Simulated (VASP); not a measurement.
Set up this calculation in VASP 6.6.1, as the native input.

```
Task                   : single point
Functional             : PBE
Potentials or basis    : VASP PAW PBE potentials, release 64 (Hf_pv, N)
Cutoff                 : 520 eV
k mesh                 : 6 × 6 × 2
Occupations            : gaussian, width 0.1 eV
Spin                   : no spin polarisation
Dipole correction      : no
Further INCAR settings : ALGO = Normal; EDIFF = 1e-06; NBANDS = 28
```

The structure of Hf3N2 lies in POSCAR:

```
Hf3N2
1.0
    2.2489824700     -2.6880208100      0.0000000000
    2.2489824700      2.6880208100      0.0000000000
    0.0000000000      0.0000000000      7.8997841100
Hf N
3 2
Direct
    0.5000000000      0.5000000000      0.7141602900
    0.5000000000      0.5000000000      0.2858397100
    0.0000000000      0.0000000000      0.5000000000
    0.0000000000      0.5000000000      0.5000000000
    0.5000000000      0.0000000000      0.5000000000
```

These files were run (other wordings do the same):

INCAR

```
SYSTEM = Hf3N2
PREC = Accurate
ENCUT = 520
EDIFF = 1E-6
ISMEAR = 0
SIGMA = 0.1
LREAL = .False.
LASPH = .True.
NELM = 80
ALGO = Normal
ISIF = 2
LWAVE = .False.
LCHARG = .False.
GGA = PE
NBANDS = 28
```

KPOINTS

```
regular mesh
0
Gamma
  6 6 2
  0 0 0
```

Potentials or basis: VASP PAW PBE potentials, release 64 (Hf_pv, N).

The run is started by

```bash
$ cat potpaw_PBE.64/Hf_pv/POTCAR potpaw_PBE.64/N/POTCAR > POTCAR
$ mpirun -np 1 vasp_std > vasp.out
```

Results of the run:

```yaml
Pressure: 52.7 GPa
Largest_force: 0.506 eV/Å
Band_gap_on_the_k_mesh: zero (band 20 reaches 4.32 eV, above the bottom of band 21 at 3.71 eV)
```

Caveat: the k points lie up to 0.40 Å⁻¹ apart; spin-orbit coupling is left out, which moves the levels of the heavy elements.

Run time: 55 s on 1 thread of Intel(R) Xeon(R) Platinum 8488C (Sapphire Rapids), with other jobs on the host, peak memory 0.23 GiB.
